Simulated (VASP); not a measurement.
# FeGe in VASP: further runs

FeGe is run at these levels: LDA, PBE; tasks: single point.

Program: VASP 6.6.1. These are calculated values, not measurements. Logs are shortened: lines on timing, memory, paths and dates and some standing lists are left out, and cuts for length are marked.

## (1) The cell of the first run

Symmetry: P6/mmm, No. 191, hexagonal system. Conventional cell: a = 4.964 Å, b = 4.964 Å, c = 4.088 Å, α = 90.00°, β = 90.00°, γ = 120.00°. Ge (site symmetry -6m2) has 6 Fe at 2.50 Å and 3 Ge at 2.87 Å within 3.3 Å. Within 3.3 Å of Ge (site symmetry 6/mmm) lie 6 Fe at 2.48 Å. Fe (site symmetry mmm) has 6 Ge at 2.48 to 2.50 Å and 4 Fe at 2.48 Å within 3.3 Å.

## (2) Single point, LDA, collinear spin, ferromagnetic start

INCAR

```
SYSTEM = FeGe
PREC = Accurate
ENCUT = 520
EDIFF = 1E-6
ISMEAR = -1
SIGMA = 0.05
LREAL = .False.
LASPH = .True.
NELM = 150
ALGO = Normal
ISIF = 2
LWAVE = .False.
LCHARG = .True.
ISPIN = 2
MAGMOM = 0 0 0 3 3 3
LORBIT = 11
LMAXMIX = 4
LELF = .True.
LVHAR = .True.
NBANDS = 46
```

KPOINTS

```
Automatic mesh
0
Gamma
  6 6 7
  0 0 0
```

POSCAR

```
FeGe
1.0
    4.9640603699      0.0000000000      0.0000000000
   -2.4820301849      4.2990023862      0.0000000000
    0.0000000000      0.0000000000      4.0881379583
Ge Fe
3 3
Direct
    0.6666666667      0.3333333333      0.5000000000
    0.3333333333      0.6666666667      0.5000000000
    0.0000000000      0.0000000000      0.0000000000
    0.0000000000      0.5000000000      0.0000000000
    0.5000000000      0.5000000000      0.0000000000
    0.5000000000      0.0000000000      0.0000000000
```

Potentials or basis: VASP PAW LDA potentials, release 64 (Ge_d, Fe).

Started as:

```bash
> cat potpaw_LDA.64/Ge_d/POTCAR potpaw_LDA.64/Fe/POTCAR > POTCAR
> mpirun -np 1 vasp_std > vasp.out
```

OUTCAR:

```text
SYSTEM = FeGe
   PREC = Accurate
   ENCUT = 520
   EDIFF = 1E-6
   ISMEAR = -1
   LREAL = .False.
   LASPH = .True.
   NELM = 150
   ISIF = 2
   ISPIN = 2
   LORBIT = 11

 ion  position               nearest neighbor table
   1  0.667  0.333  0.500-   6 2.50   6 2.50   4 2.50   4 2.50   5 2.50   5 2.50   2 2.87   2 2.87
                             2 2.87
   2  0.333  0.667  0.500-   6 2.50   6 2.50   4 2.50   4 2.50   5 2.50   5 2.50   1 2.87   1 2.87
                             1 2.87
   3  0.000  0.000  0.000-   4 2.48   4 2.48   5 2.48   5 2.48   6 2.48   6 2.48
   4  0.000  0.500  0.000-   3 2.48   3 2.48   6 2.48   6 2.48   5 2.48   5 2.48   2 2.50   2 2.50
                             1 2.50   1 2.50
   5  0.500  0.500  0.000-   6 2.48   6 2.48   3 2.48   3 2.48   4 2.48   4 2.48   2 2.50   2 2.50
                             1 2.50   1 2.50
   6  0.500  0.000  0.000-   5 2.48   5 2.48   4 2.48   4 2.48   3 2.48   3 2.48   2 2.50   2 2.50
                             1 2.50   1 2.50

  LATTYP: Found a hexagonal cell.
 ALAT       =     4.9640603699
 C/A-ratio  =     0.8235471879

  Lattice vectors:

 A1 = (   4.9640603699,   0.0000000000,   0.0000000000)
 A2 = (  -2.4820301849,   4.2990023862,   0.0000000000)
 A3 = (   0.0000000000,   0.0000000000,   4.0881379583)

Analysis of symmetry for initial positions (statically):
=====================================================================
 Subroutine PRICEL returns:
 Original cell was already a primitive cell.

 Routine SETGRP: Setting up the symmetry group for a
 hexagonal supercell.

 Subroutine GETGRP returns: Found 24 space group operations
 (whereof 24 operations were pure point group operations)
 out of a pool of 24 trial point group operations.

The static configuration has the point symmetry D_6h.

Analysis of symmetry for dynamics (positions and initial velocities):
=====================================================================
 Subroutine PRICEL returns:
 Original cell was already a primitive cell.

 Routine SETGRP: Setting up the symmetry group for a
 hexagonal supercell.

 Subroutine GETGRP returns: Found 24 space group operations
 (whereof 24 operations were pure point group operations)
 out of a pool of 24 trial point group operations.

The dynamic configuration has the point symmetry D_6h.

Analysis of structural, dynamic, and magnetic symmetry:
=====================================================================
 Subroutine PRICEL returns:
 Original cell was already a primitive cell.

 Routine SETGRP: Setting up the symmetry group for a
 hexagonal supercell.

 Subroutine GETGRP returns: Found 24 space group operations
[... 150 lines left out ...]

 Free energy of the ion-electron system (eV)
  ---------------------------------------------------
  ext. energy  EPLUGINS =         0.00000000
  ---------------------------------------------------
  free energy    TOTEN  =       -44.49176775 eV

  energy without entropy =      -44.44821132  energy(sigma->0) =      -44.46998953

 E-fermi :   6.6098     XC(G=0): -12.3291

 val. band max:        6.6039882101   @ k =   0.3333   0.3333   0.1429
 cond. band min:       6.6179469633   @ k =   0.5000   0.0000   0.2857
 fundamental gap:      0.0139587532
 Fermi energy:         6.6097889812

 spin component 1

 k-point     1 :       0.0000    0.0000    0.0000
  band No.  band energies     occupation
      1     -18.3732      1.00000
      2     -18.2977      1.00000
      3     -18.2977      1.00000
      4     -18.2145      1.00000
      5     -18.2145      1.00000
      6     -18.1720      1.00000
[... 1141 lines left out ...]
     44      14.5040      0.00000
     45      15.4083      0.00000

 [... further k-points ...]

 spin component 2

 k-point     1 :       0.0000    0.0000    0.0000
  band No.  band energies     occupation
      1     -18.3816      1.00000
      2     -18.3095      1.00000
      3     -18.3095      1.00000
      4     -18.2222      1.00000
      5     -18.2222      1.00000
      6     -18.1849      1.00000
[... 1141 lines left out ...]
     44      14.7280      0.00000
     45      15.6230      0.00000

 [... further k-points ...]

 [bands above 45 left out]

------------------------ aborting loop because EDIFF is reached ----------------------------------------

  FORCE on cell =-STRESS in cart. coord.  units (eV):
  Direction    XX          YY          ZZ          XY          YZ          ZX
  --------------------------------------------------------------------------------------
  -------------------------------------------------------------------------------------
  Total       -6.2602687     -6.2602687     -7.4598702     -0.0000000      0.0000000      0.0000000
  in kB     -114.9670187   -114.9670187   -136.9971622     -0.0000000      0.0000000      0.0000000
  external PRESSURE =    -122.3103998 kB  Pullay stress =       0.0000000 kB

 VOLUME and BASIS-vectors are now :
 -----------------------------------------------------------------------------
  energy-cutoff  :      520.00
  volume of cell :       87.24
      direct lattice vectors                 reciprocal lattice vectors
     4.964060370  0.000000000  0.000000000     0.201447993  0.116306053  0.000000000
    -2.482030185  4.299002386  0.000000000     0.000000000  0.232612106  0.000000000
     0.000000000  0.000000000  4.088137958     0.000000000  0.000000000  0.244610140

 POSITION                                       TOTAL-FORCE (eV/Angst)
 -----------------------------------------------------------------------------------
      2.48203      1.43300      2.04407        -0.000000      0.000000     -0.000000
     -0.00000      2.86600      2.04407         0.000000     -0.000000      0.000000
      0.00000      0.00000      0.00000        -0.000000      0.000000      0.000000
     -1.24102      2.14950      0.00000        -0.000000      0.000000      0.000000
      1.24102      2.14950      0.00000        -0.000000      0.000000      0.000000
      2.48203      0.00000      0.00000        -0.000000      0.000000      0.000000
 -----------------------------------------------------------------------------------
    total drift:                               -0.000000      0.000000     -0.000000

  FREE ENERGIE OF THE ION-ELECTRON SYSTEM (eV)
  ---------------------------------------------------
  free  energy   TOTEN  =       -44.4917677453 eV

  energy  without entropy=      -44.4482113194  energy(sigma->0) =      -44.46998953

 total charge

# of ion       s       p       d       tot
------------------------------------------
    1        1.136   1.182  10.077  12.396
    2        1.136   1.182  10.077  12.396
    3        1.158   1.139  10.057  12.355
    4        0.436   0.554   6.440   7.430
    5        0.436   0.554   6.440   7.430
    6        0.436   0.554   6.440   7.430
--------------------------------------------------
tot          4.736   5.166  49.532  59.434

 magnetization (x)

# of ion       s       p       d       tot
------------------------------------------
    1       -0.006  -0.039   0.001  -0.044
    2       -0.006  -0.039   0.001  -0.044
    3       -0.000  -0.072   0.007  -0.065
    4        0.003   0.003   1.325   1.332
    5        0.003   0.003   1.325   1.332
    6        0.003   0.003   1.325   1.332
--------------------------------------------------
tot         -0.002  -0.140   3.985   3.842
```

OSZICAR:

```text
N       E                     dE             d eps       ncg     rms          rms(c)
DAV:   1     0.670899026134E+03    0.67090E+03   -0.28443E+04  6146   0.358E+03
DAV:   2     0.847716232805E+02   -0.58613E+03   -0.55091E+03  5152   0.806E+02
DAV:   3    -0.388243305780E+02   -0.12360E+03   -0.11679E+03  5182   0.233E+02
DAV:   4    -0.474417361280E+02   -0.86174E+01   -0.84996E+01  6052   0.717E+01
DAV:   5    -0.476335152379E+02   -0.19178E+00   -0.19162E+00  5932   0.115E+01    0.224E+01
DAV:   6    -0.513201984062E+02   -0.36867E+01   -0.42088E+01  6364   0.666E+01    0.242E+01
DAV:   7    -0.447298071602E+02    0.65904E+01   -0.19864E+01  6108   0.505E+01    0.514E+00
DAV:   8    -0.445647490717E+02    0.16506E+00   -0.17292E+00  5860   0.811E+00    0.259E+00
DAV:   9    -0.444970804595E+02    0.67669E-01   -0.19546E-01  6360   0.446E+00    0.122E+00
DAV:  10    -0.444926017451E+02    0.44787E-02   -0.19215E-02  6758   0.123E+00    0.309E-01
DAV:  11    -0.444920170527E+02    0.58469E-03   -0.24416E-03  5882   0.496E-01    0.176E-01
DAV:  12    -0.444918023551E+02    0.21470E-03   -0.28687E-04  7052   0.168E-01    0.108E-01
DAV:  13    -0.444917672378E+02    0.35117E-04   -0.59094E-05  6560   0.757E-02    0.404E-02
DAV:  14    -0.444917677453E+02   -0.50750E-06   -0.68164E-06  5584   0.282E-02
   1 F= -.44491768E+02 E0= -.44469990E+02  d E =-.435564E-01  mag=     3.8468
```

Run time: 2 min. Hardware: 1 thread of Intel Xeon 6975P-C (Granite Rapids), shared host; peak memory 0.28 GiB.

What came out:

```
Free energy                                           : -44.4918 eV
Pressure                                              : -12.2 GPa
Net moment                                            : 3.85 μB per cell
Site moments                                          : Ge -0.04, -0.07 (each value once); Fe +1.33 μB
Valence electrons inside the program's atomic spheres : Ge 12.40, 12.36 (each value once); Fe 7.43
```

Stress tensor (GPa, compression positive):
```
-11.50   0.00   0.00
  0.00 -11.50   0.00
  0.00   0.00 -13.70
```

Levels at points of the mesh, in eV from the Fermi level:
Spin up:
```csv
k point,band 31,band 32,band 33,band 34,band 35,band 36,band 37,band 38,band 39,band 40
"(0.00, 0.00, 0.00)",-1.19,-0.99,-0.94,-0.94,-0.02,0.39,1.42,1.42,2.78,3.26
"(0.50, 0.00, 0.00)",-1.50,-1.05,-0.95,0.65,0.67,1.03,1.55,1.88,3.09,3.70
```
Spin down:
| k point | band 29 | band 30 | band 31 | band 32 | band 33 | band 34 |
| --- | --- | --- | --- | --- | --- | --- |
| (0.00, 0.00, 0.00) | -1.49 | 0.16 | 0.16 | 0.32 | 0.42 | 0.42 |
| (0.50, 0.00, 0.00) | -0.83 | -0.47 | -0.39 | 0.19 | 0.40 | 1.46 |

Caveat: the cell stands under tension.

## (3) Single point, LDA, collinear spin, ferromagnetic start

This run uses another cell than the first one, of 14.84 Å³/atom.

INCAR

```
PREC     = Accurate       # precision mode
ENCUT    = 520            # plane-wave cutoff, eV
EDIFF    = 1E-6           # SCF threshold, eV
ISMEAR   = -1             # smearing method
SIGMA    = 0.05           # smearing width, eV
LREAL    = F              # projectors in reciprocal space
LASPH    = T              # aspherical terms in the spheres
NELM     = 150            # most SCF steps
ALGO     = Normal         # electronic algorithm
ISIF     = 2              # what is computed and relaxed
LWAVE    = F              # write WAVECAR
LCHARG   = T              # write CHGCAR
ISPIN    = 2              # spin polarisation
MAGMOM   = 0 0 0 3 3 3    # initial moments
LORBIT   = 11             # projections on sites
LMAXMIX  = 4              # l up to which the mixer works
LELF     = T              # ELF
LVHAR    = T            
NBANDS   = 46             # bands
```

KPOINTS

```
Automatic mesh
0
Gamma
  6 6 7
```

POSCAR: that of step 2 with these lines changed.

```diff
@@ -2,5 +2,5 @@
 1.0
-    4.9640603699      0.0000000000      0.0000000000
-   -2.4820301849      4.2990023862      0.0000000000
-    0.0000000000      0.0000000000      4.0881379583
+    4.9976023358      0.0000000000      0.0000000000
+   -2.4988011679      4.3280505808      0.0000000000
+    0.0000000000      0.0000000000      4.1157613500
 Ge Fe
```

Potentials or basis: VASP PAW LDA potentials, release 64 (Ge_d, Fe).

Started as:

```bash
> cat potpaw_LDA.64/Ge_d/POTCAR potpaw_LDA.64/Fe/POTCAR > POTCAR
> mpirun -np 1 vasp_std > vasp.out
```

Run time: 2.4 min. Hardware: 1 thread of Intel Xeon 6975P-C (Granite Rapids), shared host; peak memory 0.3 GiB.

Results (log left out):

* Free energy: -44.3427 eV
* Pressure: -14.6 GPa
* Net moment: 3.93 μB per cell
* Site moments: Ge -0.05, -0.07 (each value once); Fe +1.36 μB
* Valence electrons inside the program's atomic spheres: Ge 12.37, 12.33 (each value once); Fe 7.38

Stress tensor (GPa, compression positive):
```
-14.08   0.00   0.00
  0.00 -14.08   0.00
  0.00   0.00 -15.66
```

Levels at points of the mesh, in eV from the Fermi level:
Spin up:
```tsv
k point	band 32	band 33	band 34	band 35	band 36	band 37	band 38	band 39
(0.00, 0.00, 0.00)	-1.01	-0.96	-0.96	-0.10	0.33	1.34	1.34	2.72
(0.50, 0.00, 0.00)	-1.07	-0.97	0.60	0.63	0.96	1.50	1.75	3.00
```
Spin down:
```tsv
k point	band 29	band 30	band 31	band 32	band 33	band 34
(0.00, 0.00, 0.00)	-1.43	0.16	0.16	0.33	0.43	0.43
(0.50, 0.00, 0.00)	-0.79	-0.44	-0.38	0.20	0.40	1.40
```

Caveat: the cell stands under tension.

## (4) Single point, PBE, collinear spin, ferromagnetic start (atoms moved at random)

INCAR

```
ALGO = Normal
EDIFF = 1E-6
ENCUT = 520
GGA = PE
ISIF = 2
ISMEAR = -1
ISPIN = 2
KPAR = 2
LASPH = True
LCHARG = False
LMAXMIX = 4
LORBIT = 11
LREAL = False
LWAVE = False
MAGMOM = 0 0 0 3 3 3
NBANDS = 46
NELM = 150
PREC = Accurate
SIGMA = 0.05
```

KPOINTS

```
k-points
0
Gamma
  6 6 7
```

POSCAR

```
FeGe
1.0
    4.9976023358      0.0000000000      0.0000000000
   -2.4988011679      4.3280505808      0.0000000000
    0.0000000000      0.0000000000      4.1157613500
Ge Fe
3 3
Direct
    0.6629990000      0.3372940000      0.4918100000
    0.3150830000      0.6528640000      0.4905820000
    0.0062510000      0.0016730000      0.0071730000
   -0.0031030000      0.5019830000     -0.0061360000
    0.4994730000      0.4868930000     -0.0144620000
    0.4993180000      0.0095990000     -0.0024200000
```

Potentials or basis: VASP PAW PBE potentials, release 64 (Ge_d, Fe).

Started as:

```bash
> cat potpaw_PBE.64/Ge_d/POTCAR potpaw_PBE.64/Fe/POTCAR > POTCAR
> mpirun -np 2 vasp_std > vasp.out
```

It took 6.8 min on 2 MPI ranks of AMD EPYC 9R45 (Zen 5), shared host; peak memory 0.75 GiB.

The run converged. Its results:

```
Free energy                                           : -38.9201 eV
Pressure                                              : -3.3 GPa
Largest force                                         : 1.103 eV/Å
Net moment                                            : 4.30 μB per cell
Site moments                                          : Ge -0.05, -0.06, -0.09; Fe +1.48, +1.51, +1.55 μB
Valence electrons inside the program's atomic spheres : Ge 12.38, 12.34, 12.33; Fe 7.39, 7.38, 7.35
```

Forces in eV/Å, atoms in the order of the input:
```
Ge   0.124 -0.174  0.068
Ge   0.314  0.336  0.150
Ge  -0.582 -0.170 -0.221
Fe   0.315 -0.065 -0.058
Fe  -0.643  0.878  0.179
Fe   0.472 -0.804 -0.119
```

Stress tensor (GPa, compression positive):
```
-2.55  0.12 -0.03
 0.12 -3.28  0.02
-0.03  0.02 -3.98
```

Levels at points of the mesh, in eV from the Fermi level:
Spin up:
```csv
k point,band 33,band 34,band 35,band 36,band 37,band 38,band 39,band 40
"(0.00, 0.00, 0.00)",-1.29,-1.29,-0.31,0.18,1.14,1.22,2.62,3.16
"(0.50, 0.00, 0.00)",-1.29,0.38,0.53,0.91,1.28,1.66,2.93,3.35
"(0.00, 0.50, 0.00)",-1.29,0.27,0.43,0.84,1.39,1.66,2.81,3.54
"(0.50, 0.50, 0.00)",-1.29,0.39,0.42,0.86,1.35,1.67,2.88,3.36
```
Spin down:
| k point | band 29 | band 30 | band 31 | band 32 | band 33 | band 34 |
| --- | --- | --- | --- | --- | --- | --- |
| (0.00, 0.00, 0.00) | -1.37 | 0.25 | 0.31 | 0.39 | 0.52 | 0.59 |
| (0.50, 0.00, 0.00) | -0.81 | -0.35 | -0.27 | 0.25 | 0.56 | 1.38 |
| (0.00, 0.50, 0.00) | -0.74 | -0.37 | -0.33 | 0.22 | 0.48 | 1.34 |
| (0.50, 0.50, 0.00) | -0.81 | -0.32 | -0.30 | 0.24 | 0.53 | 1.34 |

Caveat: the cell differs from its parent crystal (atoms moved at random); the cell stands under tension; forces of over 1 eV/Å act on the atoms, so gaps and moduli don't describe the material at rest.

## (5) Overview

| level | potentials or basis | cell | gap on the mesh (eV) | pressure (GPa) | moment (μB) |
| --- | --- | --- | --- | --- | --- |
| LDA | VASP PAW LDA potentials, release 64 (Ge_d, Fe) | a = 4.964, b = 4.964, c = 4.088 Å, angles 90.0, 90.0, 120.0°, 6 atoms, atomic positions A | none | -12.2 | 3.85 |
| LDA | VASP PAW LDA potentials, release 64 (Ge_d, Fe) | a = 4.998, b = 4.998, c = 4.116 Å, angles 90.0, 90.0, 120.0°, 6 atoms, atomic positions A | none | -14.6 | 3.93 |
| PBE | VASP PAW PBE potentials, release 64 (Ge_d, Fe) | a = 4.998, b = 4.998, c = 4.116 Å, angles 90.0, 90.0, 120.0°, 6 atoms, atomic positions B | none | -3.3 | 4.30 |

Alike in all rows: task single point; spin collinear, ferromagnetic start; k mesh 6 × 6 × 7; cutoff (eV) 520; smearing fermi-dirac 0.05 eV.

Caveats: the cell stands under tension; forces of over 1 eV/Å act on the atoms, so gaps and moduli don't describe the material at rest (at least some runs).

Absolute energies hang on the potentials; compare differences alone.
